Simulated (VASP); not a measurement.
The system is Cr.

```
CELL_PARAMETERS angstrom
2.88400 0.00000 0.00000
0.00000 2.88400 0.00000
0.00000 0.00000 2.88400
ATOMIC_POSITIONS crystal
Cr 0.00000 0.00000 0.00000
Cr 0.50000 0.50000 0.50000
```

| Quantity | Value |
| --- | --- |
| Program | VASP 6.6.1 |
| Task | relaxation of volume and atoms at fixed shape |
| Functional | LDA |
| Potentials or basis | VASP PAW LDA potentials, release 64 (Cr_pv) |
| Cutoff | 600 eV |
| k mesh | 18 × 18 × 18 |
| Occupations | methfessel-paxton, width 0.1 eV |
| Spin | no spin polarisation |

At the start: pressure -24.7 GPa; volume 11.99 Å³/atom.

Q: Where does the relaxation end?

A: Over 7 steps the energy falls by 97.7 meV/atom and the volume is 10.84 Å³/atom (-9.6 %); space group Im-3m (No. 229, to 0.1 Å) before and after.

Step by step:
| step | energy change (eV) | largest force (eV/Å) | pressure (GPa) | volume (Å³) |
| --- | --- | --- | --- | --- |
| 1 | 0.0000 | 0.0000 | -24.70 | 23.99 |
| 2 | 0.5534 | 0.0000 | 78.79 | 18.12 |
| 3 | -0.1946 | 0.0000 | -1.75 | 21.80 |
| 4 | -0.1953 | 0.0000 | -0.34 | 21.70 |
| 5 | -0.1953 | 0.0000 | 0.41 | 21.65 |
| 6 | -0.1952 | 0.0000 | -0.80 | 21.73 |
| 7 | -0.1953 | 0.0000 | 0.15 | 21.67 |

Final structure:
```xyz
2
Lattice="2.7881 0.0000 0.0000 0.0000 2.7881 0.0000 0.0000 0.0000 2.7881" Properties=species:S:1:pos:R:3 pbc="T T T"
Cr    0.0000    0.0000    0.0000
Cr    1.3940    1.3940    1.3940
```

Caveat: the run has no spin polarisation.

The LDA cell relaxation behind this (2 atoms in its input) took 94 s of wall time on one MPI rank of Intel Xeon 6975P-C (Granite Rapids). The command was `mpirun -np 1 vasp_std > vasp.out`. The host was shared with other jobs.
